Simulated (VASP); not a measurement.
Here is a VASP 6.6.1 calculation.

File INCAR:

```
SYSTEM = Co
  ALGO = Normal
  EDIFF = 1E-7
  ENCUT = 520
  GGA = RP
  ISIF = 2
  ISMEAR = -1
  LASPH = .TRUE.
  LCHARG = .FALSE.
  LREAL = .FALSE.
  LWAVE = .FALSE.
  NBANDS = 20
  NELM = 60
  PREC = Accurate
  SIGMA = 0.1
```

The input KPOINTS:

```
k-points
0
G
  12 12 17
  0 0 0
```

Contents of POSCAR:

```
Co
1.0
    4.0925759750      0.0000000000      0.0000000000
   -2.0462879875      3.5442747613      0.0000000000
    0.0000000000      0.0000000000      2.5097535746
Co
3
Direct
    0.0000000000      0.0000000000      0.0000000000
    0.3333333333      0.6666666667      0.5000000000
    0.6666666667      0.3333333333      0.5000000000
```

Potentials or basis: VASP PAW PBE potentials, release 64 (Co).

The run is started by

```bash
$ cat potpaw_PBE.64/Co/POTCAR > POTCAR
$ mpirun -np 1 vasp_std > vasp.out
```

Task: Estimate the pressure.

Result: -18.8 GPa.

Stress tensor (GPa, compression positive):
```
-19.28   0.00   0.00
  0.00 -19.28   0.00
  0.00   0.00 -17.94
```

Caveat: the PAW data sets were made with another functional, which shifts forces and pressure a little; the run has no spin polarisation. Spin polarisation is off, so any magnetic state and its effect on volume and gap are missing.

The RPBE single point behind this (3 atoms in its input) took 78 s of wall time on one MPI rank of Intel Xeon 6975P-C (Granite Rapids). The host was shared, so the time is rough.
